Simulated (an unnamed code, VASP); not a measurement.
**Se: VASP beside the unnamed code**

INCAR

```
SYSTEM = Se
ALGO     = Normal         ! electronic algorithm
EDIFF    = 1E-6           ! SCF threshold, eV
EDIFFG   = -0.04          ! ionic threshold
ENCUT    = 600            ! plane-wave cutoff, eV
GGA      = PE             ! functional
IBRION   = 2              ! ionic algorithm
ISIF     = 3              ! what is computed and relaxed
ISMEAR   = 0              ! smearing method
LASPH    = .True.         ! aspherical terms in the spheres
LCHARG   = .False.        ! write CHGCAR
LREAL    = .False.        ! projectors in reciprocal space
LWAVE    = .False.        ! write WAVECAR
NELM     = 60             ! most SCF steps
NSW      = 90             ! ionic steps
PREC     = Accurate       ! precision mode
SIGMA    = 0.1            ! smearing width, eV
```

Contents of KPOINTS:

```
k-points
0
Gamma
  4 4 4
  0 0 0
```

Contents of POSCAR:

```
Se
1.0
    4.7137450400      0.0000000000      0.0000000000
    0.0000000000      4.7137450400      0.0000000000
    0.0000000000      0.0000000000      4.7137450400
Se
4
Direct
    0.0000000000      0.0000000000      0.0000000000
    0.5000000000      0.0000000000      0.0000000000
    0.0000000000      0.5000000000      0.0000000000
    0.0000000000      0.0000000000      0.5000000000
```

Input for the unnamed code:

```yaml
crystal:
  lattice:
    - [4.71374504, 0.0, 0.0]
    - [0.0, 4.71374504, 0.0]
    - [0.0, 0.0, 4.71374504]
  atoms:
    - { symbol: Se, position: [0.0, 0.0, 0.0] }
    - { symbol: Se, position: [0.5, 0.0, 0.0] }
    - { symbol: Se, position: [0.0, 0.5, 0.0] }
    - { symbol: Se, position: [0.0, 0.0, 0.5] }
basis:
  ecutwfc: 420
kpoints:
  mp_grid: { grid: [4, 4, 4] }
hamiltonian:
  xc: pbe
scf:
  occupations: { method: gaussian, width: 0.1 }
  lower_state_search: "off"
output:
  forces: true
  stress: true
  eigenvalues: true
relax:
  adjacent_minimum: "off"
  f_tol: 0.04
  max_steps: 70
  cell: { stress_tol: 0.4 }
```

Alike in both runs: task relaxation of cell and atoms; functional PBE; k mesh 4 × 4 × 4; occupations gaussian, width 0.1 eV; no spin polarisation.

|  | VASP | unnamed code |
| --- | --- | --- |
| version | VASP 6.6.1 | unnamed code |
| potentials or method | VASP PAW PBE potentials, release 64 (Se), cutoff 600 eV | scalar-relativistic, plane waves, PAW |
| valence electrons in the cell | 24 | 64 |

The unnamed code gave:

| Property | Result |
| --- | --- |
| gap on the k mesh at the Fermi level, each at its own relaxed structure (eV) | none |
| relaxed volume (Å³/atom) | 34.73 |
| relaxed length of the cell vector where the two differ most in proportion (Å) | 5.179 |

Question: Estimate VASP's values.

Answer: gap on the k mesh at the Fermi level, each at its own relaxed structure (eV): none; relaxed volume (Å³/atom): 34.69; relaxed length of the cell vector where the two differ most in proportion (Å): 5.177.

A gap of «none» marks a metal or a gap that the smearing closes. VASP's potentials hold 24 valence electrons a cell and the unnamed code's 64, so a difference there can come from the potentials and not from the codes.

Noted on VASP's run: the volume moved by over 15 %.

Cost of the runs:

- unnamed code: 11 s of wall time on 1 thread of an Arm Neoverse V2, started by `dft run input.yaml --threads 1 --pin off --max-ram 2560MiB --backend cpu --events-out ev --progress --plain --runs-dir out`.

Each run was timed once on a shared host, so it is rough. The unnamed code's time covers its whole relaxation, of 5 steps. The unnamed code was a development build. These times show the scale of the cost.
